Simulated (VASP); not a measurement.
**Au: single point with PBE**

Crystal: Au.

```xyz
1
Lattice="0.0000 2.0350 2.0350 2.0350 0.0000 2.0350 2.0350 2.0350 0.0000" Properties=species:S:1:pos:R:3 pbc="T T T"
Au    0.0000    0.0000    0.0000
```

| Property | Result |
| --- | --- |
| Program | VASP 6.6.1 |
| Task | single point |
| Functional | PBE |
| Potentials or basis | VASP PAW PBE potentials, release 64 (Au) |
| Cutoff | 500 eV |
| k mesh | 12 × 12 × 12 |
| Occupations | gaussian, width 0.1 eV |
| Spin | no spin polarisation |
| Dipole correction | no |
| Further INCAR settings | ALGO = Normal; EDIFF = 1e-06; NBANDS = 12 |

The pressure is 10.5 GPa and the band gap on the k mesh is zero (an odd number of electrons rules out a gap without spin polarisation).

Levels at points of the mesh, in eV from the Fermi level:
```tsv
k point	band 3	band 4	band 5	band 6	band 7	band 8	band 9	band 10
(0.00, 0.00, 0.00)	-4.68	-4.68	-3.14	-3.14	14.58	18.65	18.65	18.65
(0.50, 0.00, 0.00)	-4.72	-1.91	-1.91	-0.94	3.20	14.03	17.29	17.29
(0.50, 0.50, 0.00)	-1.96	-1.58	-1.58	1.06	5.94	10.12	10.12	17.40
```

Wall time 9.4 s on 1 thread of Intel Xeon 8481C, on a shared host, peak memory 0.15 GiB.

Caveat: the cell stands under pressure; spin-orbit coupling is left out, which moves the levels of the heavy elements.
